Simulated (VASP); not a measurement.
A run of VASP 6.6.1 is set up as follows.

The input INCAR:

```
PREC = Accurate
ENCUT = 500
EDIFF = 1E-7
ISMEAR = 0
SIGMA = 0.1
LREAL = False
LASPH = True
NELM = 120
ALGO = Normal
ISIF = 3
LWAVE = False
LCHARG = False
GGA = PE
IBRION = 2
NSW = 100
EDIFFG = -0.05
GGA_COMPAT = False
NELMIN = 4
```

KPOINTS

```
regular mesh
0
Gamma
  4 4 4
```

File POSCAR:

```
AlGa3Sb4
1.0
    5.7337330051      0.0000000000      0.0000000000
    0.0000000000      5.7337330051      0.0000000000
    0.0000000000      0.0000000000      5.7337330051
Al Ga Sb
1 3 4
Direct
    0.0000000000      0.0000000000      0.0000000000
    0.5000000000      0.5000000000      0.0000000000
    0.5000000000      0.0000000000      0.5000000000
    0.0000000000      0.5000000000      0.5000000000
    0.7557144200      0.7557144200      0.2442855800
    0.7557144200      0.2442855800      0.7557144200
    0.2442855800      0.7557144200      0.7557144200
    0.2442855800      0.2442855800      0.2442855800
```

Potentials or basis: VASP PAW PBE potentials, release 64 (Al, Ga_d, Sb_d_GW).

Launch:

```console
$ cat potpaw_PBE.64/Al/POTCAR potpaw_PBE.64/Ga_d/POTCAR potpaw_PBE.64/Sb_d_GW/POTCAR > POTCAR
$ mpirun -np 1 vasp_std > vasp.out
```

(1) What does it give for the relaxed cell?

(2) Estimate the relaxed volume.

(3) What does it give for the band gap on the k mesh?

Results:

(1) a = 6.220 Å, b = 6.220 Å, c = 6.220 Å, α = 90.00°, β = 90.00°, γ = 90.00°.

(2) 30.08 Å³/atom.

(3) 0.04 eV.

Caveat: the volume moved by over 15 % at a fixed basis, so the end points are rough; semilocal functionals underestimate gaps, and a narrow one can read as zero; spin-orbit coupling is left out, which moves the levels of the heavy elements.

Cost: the PBE cell relaxation behind this (8 atoms in its input) took 14 min on one MPI rank of Intel Xeon Platinum 8259CL (Skylake/Cascade Lake). The host was shared, so the time is rough.
